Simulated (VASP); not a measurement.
Write the native input for VASP 6.6.1 that does the following.

```yaml
Task: single point
Functional: PBE
Dispersion: D3(BJ)
Potentials_or_basis: VASP PAW PBE potentials, release 64 (Zn, O)
Cutoff: 520 eV
k_mesh: 9 × 9 × 1
Occupations: gaussian, width 0.05 eV
Spin: no spin polarisation
Dipole_correction: yes
Further_INCAR_settings: ALGO = Normal; EDIFF = 1e-06; NBANDS = 26; NELMDL = -8
```

The structure of ZnO lies in POSCAR:

```
ZnO
1.0
    3.2718507611      0.0000000000      0.0000000000
   -1.6359253806      2.8335058765      0.0000000000
    0.0000000000      0.0000000000     17.5000000000
Zn O
2 2
Direct
    0.3333333333      0.6666666667      0.2571428571
    0.3333333333      0.6666666667      0.5257142857
    0.6666666667      0.3333333333      0.2571428571
    0.6666666667      0.3333333333      0.5257142857
```

These files were run (other wordings do the same):

INCAR

```
SYSTEM = ZnO
PREC = Accurate ; ENCUT = 520
EDIFF = 1E-6 ; ISMEAR = 0
SIGMA = 0.05 ; LREAL = .FALSE.
LASPH = .TRUE. ; NELM = 120
ALGO = Normal ; ISIF = 2
LWAVE = .FALSE. ; LCHARG = .FALSE.
LDIPOL = .TRUE. ; IDIPOL = 3
DIPOL = 0.5 0.5 0.391 ; GGA = PE
IVDW = 12 ; NBANDS = 26
GGA_COMPAT = .FALSE. ; NELMDL = -8
```

KPOINTS

```
regular mesh
0
G
  9 9 1
  0 0 0
```

Potentials or basis: VASP PAW PBE potentials, release 64 (Zn, O).

Launch:

```bash
$ cat potpaw_PBE.64/Zn/POTCAR potpaw_PBE.64/O/POTCAR > POTCAR
$ mpirun -np 1 vasp_std > vasp.out
```

It gave:

The largest force is 0.042 eV/Å and the band gap on the k mesh is 1.42 eV, direct. The dispersion energy per atom is -0.097 eV.

Wall time 72 s on 1 thread of Intel(R) Xeon(R) Platinum 8259CL CPU @ 2.50GHz (Skylake/Cascade Lake), on a shared host, peak memory 0.29 GiB.
